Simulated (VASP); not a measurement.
Here is a VASP 6.6.1 calculation.

File INCAR:

```
ALGO = Normal ; EDIFF = 1E-6
EDIFFG = -0.01 ; ENCUT = 600
GGA = PE ; IBRION = 2
ISIF = 3 ; ISMEAR = 0
LASPH = True ; LCHARG = False
LREAL = False ; LWAVE = False
NELM = 100 ; NSW = 100
PREC = Accurate ; SIGMA = 0.1
```

File KPOINTS:

```
k-points
0
Gamma
  12 12 6
```

POSCAR

```
LiSe3
1.0
    3.7581570601      0.0000000000      0.0000000000
   -1.8790785301      3.2546594855      0.0000000000
    0.0000000000      0.0000000000      7.7808241929
Li Se
1 3
Direct
    0.0000000000      0.0000000000      0.5000000000
    0.6666666667      0.3333333333      0.6814903996
    0.6666666667      0.3333333333      0.3185096004
    0.6666666667      0.3333333333      0.0000000000
```

Potentials or basis: VASP PAW PBE potentials, release 64 (Li_sv, Se).

Launch:

```bash
$ cat potpaw_PBE.64/Li_sv/POTCAR potpaw_PBE.64/Se/POTCAR > POTCAR
$ mpirun -np 1 vasp_std > vasp.out
```

Predict the relaxed cell.

a = 3.963 Å, b = 3.963 Å, c = 7.472 Å, α = 90.00°, β = 90.00°, γ = 120.00°.

Estimate the band gap on the k mesh.

zero (an odd number of electrons rules out a gap without spin polarisation).

Predict the space group after relaxing (to 0.1 Å).

P-6m2 (No. 187).

Final structure:
```
Li Se
1.0
     3.96314    0.00000    0.00000
    -1.98157    3.43218    0.00000
     0.00000    0.00000    7.47165
Li Se
1 3
Direct
  0.00000 0.00000 0.50000
  0.66667 0.33333 0.67423
  0.66667 0.33333 0.32577
  0.66667 0.33333 0.00000
```

Caveat: an odd number of electrons without spin polarisation forces a metal; a magnetic or distorted state may lie lower.

Timing: the PBE cell relaxation behind this (4 atoms in its input) took 4.4 min (wall time) on one MPI rank of Intel Xeon 6975P-C (Granite Rapids). The host was shared, so the time is rough.
